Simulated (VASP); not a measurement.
# GaP (F-43m) in VASP: notebook

Runs on GaP. Level: LDA. Tasks: elastic constants.

Everything below comes from runs of VASP 6.6.1. Logs are shortened: lines on timing, memory, paths and dates and some standing lists are left out, and cuts for length are marked.

**1. The cell of the first run**

The structure is cubic, space group F-43m (No. 216). Conventional cell: a = 5.372 Å, b = 5.372 Å, c = 5.372 Å, α = 90.00°, β = 90.00°, γ = 90.00°. Within 3.1 Å of Ga (site symmetry -43m) lie 4 P at 2.33 Å. Within 3.1 Å of P (site symmetry -43m) lie 4 Ga at 2.33 Å.

**2. Elastic constants, LDA**

Input file INCAR:

```
SYSTEM = GaP
  PREC = Accurate
  ENCUT = 600
  EDIFF = 1E-8
  ISMEAR = 0
  SIGMA = 0.01
  LREAL = .False.
  LASPH = .True.
  NELM = 100
  ALGO = Normal
  ISIF = 3
  LWAVE = .False.
  LCHARG = .False.
  GGA = CA
  NBANDS = 16
  IBRION = 6
  NFREE = 2
  POTIM = 0.015
  NSW = 1
```

Input file KPOINTS:

```
Automatic mesh
0
Gamma
  8 8 8
  0 0 0
```

Input file POSCAR:

```
GaP
1.0
    0.0000000000      2.6858640595      2.6858640595
    2.6858640595      0.0000000000      2.6858640595
    2.6858640595      2.6858640595      0.0000000000
Ga P
1 1
Direct
    0.0000000000      0.0000000000      0.0000000000
    0.7500000000      0.7500000000      0.7500000000
```

Potentials or basis: VASP PAW LDA potentials, release 64 (Ga_d, P).

Launch:

```bash
$ cat potpaw_LDA.64/Ga_d/POTCAR potpaw_LDA.64/P/POTCAR > POTCAR
$ mpirun -np 1 vasp_std > vasp.out
```

OUTCAR:

```text
SYSTEM = GaP
   PREC = Accurate
   ENCUT = 600
   EDIFF = 1E-8
   ISMEAR = 0
   LREAL = .False.
   LASPH = .True.
   NELM = 100
   ISIF = 3
   GGA = CA
   IBRION = 6
   NFREE = 2
   POTIM = 0.015
   NSW = 1

 ion  position               nearest neighbor table
   1  0.000  0.000  0.000-   2 2.33   2 2.33   2 2.33   2 2.33
   2  0.750  0.750  0.750-   1 2.33   1 2.33   1 2.33   1 2.33

  LATTYP: Found a face centered cubic cell.
 ALAT       =     5.3717281190

  Lattice vectors:

 A1 = (   0.0000000000,   2.6858640595,   2.6858640595)
 A2 = (   2.6858640595,   0.0000000000,   2.6858640595)
 A3 = (   2.6858640595,   2.6858640595,   0.0000000000)

Analysis of symmetry for initial positions (statically):
=====================================================================
 Subroutine PRICEL returns:
 Original cell was already a primitive cell.

 Routine SETGRP: Setting up the symmetry group for a
 face centered cubic supercell.

 Subroutine GETGRP returns: Found 24 space group operations
 (whereof 24 operations were pure point group operations)
 out of a pool of 48 trial point group operations.

The static configuration has the point symmetry T_d .

Analysis of symmetry for dynamics (positions and initial velocities):
=====================================================================
 Subroutine PRICEL returns:
 Original cell was already a primitive cell.

 Routine SETGRP: Setting up the symmetry group for a
 face centered cubic supercell.

 Subroutine GETGRP returns: Found 24 space group operations
 (whereof 24 operations were pure point group operations)
 out of a pool of 48 trial point group operations.

The dynamic configuration has the point symmetry T_d .

[... 347 lines left out ...]
  band No.  band energies     occupation
      1      -9.8262      2.00000
      2      -9.8238      2.00000
      3      -9.8208      2.00000
      4      -9.7116      2.00000
      5      -9.7116      2.00000
      6      -7.8805      2.00000
[... 433 lines left out ...]
      3      -9.7759      2.00000
      4      -9.7177      2.00000
      5      -9.7033      2.00000
      6      -5.2239      2.00000
[... 8 lines left out ...]
     15      16.9908      0.00000
     16      17.6273      0.00000

 [... further k-points ...]

------------------------ aborting loop because EDIFF is reached ----------------------------------------

  FORCE on cell =-STRESS in cart. coord.  units (eV):
  Direction    XX          YY          ZZ          XY          YZ          ZX
  --------------------------------------------------------------------------------------
  -------------------------------------------------------------------------------------
  Total        0.2674035      0.2702249      0.2702249      0.0000000     -0.1285272      0.0000000
  in kB       11.0559361     11.1725905     11.1725905      0.0000000     -5.3140242      0.0000000
  external PRESSURE =      11.1337057 kB  Pullay stress =       0.0000000 kB
[... 17 lines left out ...]
  FREE ENERGIE OF THE ION-ELECTRON SYSTEM (eV)
  ---------------------------------------------------
  free  energy   TOTEN  =       -10.4479384478 eV

  energy  without entropy=      -10.4479384478  energy(sigma->0) =      -10.44793845

 INTERNAL STRAIN TENSORS FROM STRAINED CELLS
 ============================================

 INTERNAL STRAIN TENSOR FOR ION    1 for displacements in x,y,z  (eV/Angst):
          X           Y           Z          XY          YZ          ZX
  --------------------------------------------------------------------------------
  x     0.00000     0.00000     0.00000    -0.00000    -8.57562    -0.00000
  y     0.00000     0.00000     0.00000    -0.00000    -0.00000    -8.57598
  z     0.00000     0.00000    -0.00000    -8.57569    -0.00000     0.00000

 INTERNAL STRAIN TENSORS FROM DISPLACED ATOMS
 ============================================

 INTERNAL STRAIN TENSOR FOR ION    1 for displacements in x,y,z  (eV/Angst):
          X           Y           Z          XY          YZ          ZX
  --------------------------------------------------------------------------------
  x     0.00000     0.00000     0.00000     0.00000    -8.57634     0.00000
  y     0.00000     0.00000     0.00000     0.00000     0.00000    -8.57634
  z     0.00000     0.00000     0.00000    -8.57634     0.00000     0.00000

 INTERNAL STRAIN TENSOR FOR ION    2 for displacements in x,y,z  (eV/Angst):
          X           Y           Z          XY          YZ          ZX
  --------------------------------------------------------------------------------
  x    -0.00000     0.00000     0.00000     0.00000     8.57498     0.00000
  y     0.00000    -0.00000     0.00000     0.00000     0.00000     8.57498
  z     0.00000     0.00000    -0.00000     8.57498     0.00000     0.00000

 Eigenvectors and eigenvalues of the dynamical matrix
 ----------------------------------------------------

   1 f  =   11.083287 THz    69.638348 2PiTHz  369.698670 cm-1    45.836773 meV
             X         Y         Z           dx          dy          dz
      0.000000  0.000000  0.000000    -0.363009   -0.361205   -0.212480
      4.028796  4.028796  4.028796     0.544897    0.542189    0.318945
[... 21 lines left out ...]
   6 f/i=    0.002444 THz     0.015353 2PiTHz    0.081507 cm-1     0.010106 meV
             X         Y         Z           dx          dy          dz
      0.000000  0.000000  0.000000    -0.176402    0.808785   -0.085769
      4.028796  4.028796  4.028796    -0.117519    0.538811   -0.057139

--------------------------------------------------------------------------------------------------------

 ELASTIC MODULI CONTR FROM IONIC RELAXATION (kBar)
 Direction    XX          YY          ZZ          XY          YZ          ZX
 --------------------------------------------------------------------------------
 XX          -0.0000     -0.0000     -0.0000      0.0000      0.0000      0.0000
 YY          -0.0000     -0.0000      0.0000      0.0000      0.0000      0.0000
 ZZ          -0.0000      0.0000     -0.0000      0.0000      0.0000     -0.0000
 XY           0.0000      0.0000      0.0000   -282.1310     -0.0000      0.0000
 YZ           0.0000      0.0000      0.0000     -0.0000   -282.1310     -0.0000
 ZX           0.0000      0.0000     -0.0000      0.0000     -0.0000   -282.1310
 --------------------------------------------------------------------------------

 TOTAL ELASTIC MODULI (kBar)
 Direction    XX          YY          ZZ          XY          YZ          ZX
 --------------------------------------------------------------------------------
 XX        1457.9529    675.2206    675.2206      0.0000      0.0000     -0.0000
 YY         675.2206   1457.9529    675.2206     -0.0000      0.0000      0.0000
 ZZ         675.2206    675.2206   1457.9529      0.0000      0.0000      0.0000
 XY           0.0000     -0.0000      0.0000    720.0291     -0.0000      0.0000
 YZ           0.0000      0.0000      0.0000     -0.0000    720.0291     -0.0000
 ZX          -0.0000      0.0000      0.0000      0.0000     -0.0000    720.0291
 --------------------------------------------------------------------------------
```

OSZICAR:

```text
N       E                     dE             d eps       ncg     rms          rms(c)
DAV:   1     0.864790231283E+02    0.86479E+02   -0.95124E+03   968   0.176E+03
DAV:   2    -0.366363369917E+01   -0.90143E+02   -0.85291E+02  1056   0.338E+02
DAV:   3    -0.106744448438E+02   -0.70108E+01   -0.69837E+01  1168   0.697E+01
[... 199 lines left out ...]
DAV:   4    -0.104479393494E+02    0.61909E-05   -0.58451E-05  4008   0.694E-02    0.817E-03
DAV:   5    -0.104479383914E+02    0.95800E-06   -0.98965E-06  3560   0.240E-02    0.507E-03
DAV:   6    -0.104479384789E+02   -0.87447E-07   -0.50471E-07  3856   0.545E-03    0.155E-03
DAV:   7    -0.104479384458E+02    0.33066E-07   -0.11574E-07  3936   0.256E-03    0.149E-04
DAV:   8    -0.104479384478E+02   -0.20218E-08   -0.18898E-08  3336   0.838E-04
  17 F= -.10447938E+02 E0= -.10447938E+02  d E =-.254049E-18
```

Run time: 5.3 min. Hardware: 1 thread of AMD EPYC 9R45 (Zen 5), shared host; peak memory 0.28 GiB.

What came out:

* Elastic constants C11, C12, C44: 147, 69, 72 GPa
* Voigt bulk modulus: 95 GPa
* Highest phonon frequency at Γ, LO-TO splitting left out: 370 cm⁻¹

Phonon frequencies in cm⁻¹ (negative: imaginary):
```
              q point        frequencies
(0.000, 0.000, 0.000)  0 0 0 370 370 370
```

Elastic tensor in Voigt notation (GPa, in the Cartesian axes of the cell as first typed):
```
147  69  69   0   0   0
 69 147  69   0   0   0
 69  69 147   0   0   0
  0   0   0  72   0   0
  0   0   0   0  72   0
  0   0   0   0   0  72
```

Clamped-ion elastic tensor (GPa):
```
147  69  69   0   0   0
 69 147  69   0   0   0
 69  69 147   0   0   0
  0   0   0 100   0   0
  0   0   0   0 100   0
  0   0   0   0   0 100
```

Note on the elastic constants: the cell is under a pressure of 1.1 GPa, the mean of the first three numbers on the first "in kB" line of OUTCAR. That line isn't among those quoted here. By convention, VASP's IBRION = 6 tables give the curvature of the energy in logarithmic strain, while the moduli and stability follow from the slopes of stress against strain. In a stressed cell the two differ by the pressure in the nine constants of the upper-left block (C11, C12, …, C33). So 1.1 GPa was added to those nine, and the others, such as C44, are unchanged. That makes C11 147 GPa in place of 146, and the Voigt bulk modulus 95 GPa in place of 94. The table in the OUTCAR excerpt is as VASP printed it.

Caveat: the cell is under stress, which shifts elastic constants.

**3. Elastic constants, LDA**

This run uses another cell than the first one, of 19.59 Å³/atom.

Input file INCAR:

```
  ALGO = Normal
  EDIFF = 1E-8
  ENCUT = 600
  IBRION = 6
  ISIF = 3
  ISMEAR = 0
  LASPH = True
  LCHARG = False
  LREAL = False
  LWAVE = False
  NELM = 80
  NFREE = 2
  NSW = 1
  POTIM = 0.015
  PREC = Accurate
  SIGMA = 0.01
```

Input file KPOINTS:

```
k-points
0
Gamma
  8 8 8
```

Input file POSCAR:

```
GaP
1.0
    0.0000000000      2.6956978229      2.6956978229
    2.6956978229      0.0000000000      2.6956978229
    2.6956978229      2.6956978229      0.0000000000
Ga P
1 1
Direct
    0.0000000000      0.0000000000      0.0000000000
    0.7500000000      0.7500000000      0.7500000000
```

Potentials or basis: VASP PAW LDA potentials, release 64 (Ga_d, P).

Launch:

```bash
$ cat potpaw_LDA.64/Ga_d/POTCAR potpaw_LDA.64/P/POTCAR > POTCAR
$ mpirun -np 1 vasp_std > vasp.out
```

Run time: 4.4 min. Hardware: 1 thread of AMD EPYC 9R45 (Zen 5), shared host; peak memory 0.27 GiB.

The run converged. Its results:

- Elastic constants C11, C12, C44: 142, 64, 71 GPa
- Voigt bulk modulus: 90 GPa
- Highest phonon frequency at Γ, LO-TO splitting left out: 365 cm⁻¹

Phonon frequencies in cm⁻¹ (negative: imaginary):
```
              q point        frequencies
(0.000, 0.000, 0.000)  0 0 0 365 365 365
```

Elastic tensor in Voigt notation (GPa, in the Cartesian axes of the cell as first typed):
```
142  64  64   0   0   0
 64 142  64   0   0   0
 64  64 142   0   0   0
  0   0   0  71   0   0
  0   0   0   0  71   0
  0   0   0   0   0  71
```

Clamped-ion elastic tensor (GPa):
```
142  64  64   0   0   0
 64 142  64   0   0   0
 64  64 142   0   0   0
  0   0   0  97   0   0
  0   0   0   0  97   0
  0   0   0   0   0  97
```
